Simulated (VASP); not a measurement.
# CmAs: single point with PBE

CmAs:

```
Cm As
1.0
     2.09561    1.20990    3.42895
    -2.09561    1.20990    3.42895
     0.00000   -2.41980    3.42895
Cm As
1 1
Cartesian
  0.0000 0.0000 5.1434
  0.0000 0.0000 0.0000
```

```yaml
Program: VASP 6.6.1
Task: single point
Functional: PBE
Potentials_or_basis: VASP PAW PBE potentials, release 64 (Cm, As)
Cutoff: 520 eV
k_mesh: 10 × 10 × 10
Occupations: gaussian, width 0.05 eV
Spin: collinear spin
Starting_moments: "[7.38, 0.0] μB"
Dipole_correction: no
Further_INCAR_settings: ALGO = Normal; EDIFF = 1e-06; NBANDS = 22
```

```yaml
Pressure: -0.5 GPa
Band_gap_on_the_k_mesh: zero (filled and empty bands overlap)
Net_moment: 6.97 μB per cell
Site_moments: Cm +6.74; As -0.09 μB
Valence_electrons_inside_the_program's_atomic_spheres: Cm 16.12; As 2.86
```

Stress tensor (GPa, compression positive):
```
-0.46  0.00  0.00
 0.00 -0.46  0.00
 0.00  0.00 -0.60
```

Levels at points of the mesh, in eV from the Fermi level:
Spin up:
```tsv
k point	band 13	band 14	band 15	band 16	band 17	band 18
(0.00, 0.00, 0.00)	0.89	0.90	0.90	0.99	1.00	1.00
(0.50, 0.00, 0.00)	-2.62	-2.47	-2.46	3.65	3.68	3.73
(0.50, 0.50, 0.00)	-2.41	-1.05	-0.13	-0.12	2.66	3.17
(0.50, 0.50, 0.50)	-2.62	-2.45	-2.45	3.66	3.66	3.72
```
Spin down:
```
           k point  band 6  band 7  band 8  band 9  band 10  band 11
(0.00, 0.00, 0.00)   -0.86   -0.85   -0.85    0.83     1.31     1.31
(0.50, 0.00, 0.00)   -4.53   -2.17   -2.16    0.78     0.94     0.94
(0.50, 0.50, 0.00)   -2.06   -1.09   -1.09   -0.24     1.03     1.06
(0.50, 0.50, 0.50)   -4.53   -2.15   -2.15    0.78     0.94     0.94
```

It took 5.7 min on 1 thread of Intel(R) Xeon(R) Platinum 8259CL CPU @ 2.50GHz (Skylake/Cascade Lake) (shared host), peak memory 0.38 GiB.

Caveat: the magnetic or orbital state may not be the lowest; spin-orbit coupling is left out, which moves the levels of the heavy elements.
